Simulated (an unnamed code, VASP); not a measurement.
CuRe3 in VASP and in the unnamed code

```xyz
8
Lattice="0.0016 3.8414 0.0002 0.0012 0.0002 3.8447 7.6931 0.0031 0.0024" Properties=species:S:1:pos:R:3 pbc="T T T"
Cu    3.8481    3.8436    0.0021
Cu   -0.0001    0.0002    0.0002
Re    0.0016    1.9218    1.9230
Re    3.8482    1.9230    1.9242
Re    1.9233   -0.0025    1.9236
Re    5.7701   -0.0001    1.9248
Re    1.9243    1.9235   -0.0012
Re    5.7708    1.9245    0.0004
```

Change from the starting cell: cell x2, atoms moved at random (sigma 0.15 Å) and cell strained at random (1.5 %), then relaxed without symmetry.

Alike in both runs: functional PBE; k mesh 6 × 6 × 4; occupations gaussian, width 0.2 eV; no spin polarisation.

The unnamed code relaxed the structure, and its values are those at the end. VASP's run is a single point on that final structure, the one shown.

|  | VASP | unnamed code |
| --- | --- | --- |
| version | VASP 6.6.1 | unnamed code |
| potentials or method | VASP PAW PBE potentials, release 64 (Cu, Re), cutoff 520 eV | scalar-relativistic, plane waves, PAW |
| valence electrons in the cell | 64 | 128 |

```csv
,VASP,unnamed code,unnamed code less VASP
gap on the k mesh at the Fermi level (eV),none,none,-
pressure (GPa),-0.1,0.0,+0.08
rms of the force components (eV/Å),0.003,0.003,+0.0006
```

A gap of «none» marks a metal or a gap that the smearing closes. With one functional, cell and mesh, what is left measures potentials, basis and numerics. VASP's potentials hold 64 valence electrons a cell and the unnamed code's 128, so a difference there can come from the potentials and not from the codes.

Spin-orbit coupling is off throughout.

Time and hardware:

- unnamed code: 232 s of wall time on 1 thread of an Intel Xeon Platinum 8488C (Sapphire Rapids), started by `dft run input.yaml --threads 1 --pin off --max-ram 2560MiB --backend cpu --events-out ev --progress --plain --runs-dir out`.

Each run was timed once on a shared host, so it is rough. The unnamed code's time covers its whole relaxation, of 5 steps. The unnamed code was a development build.
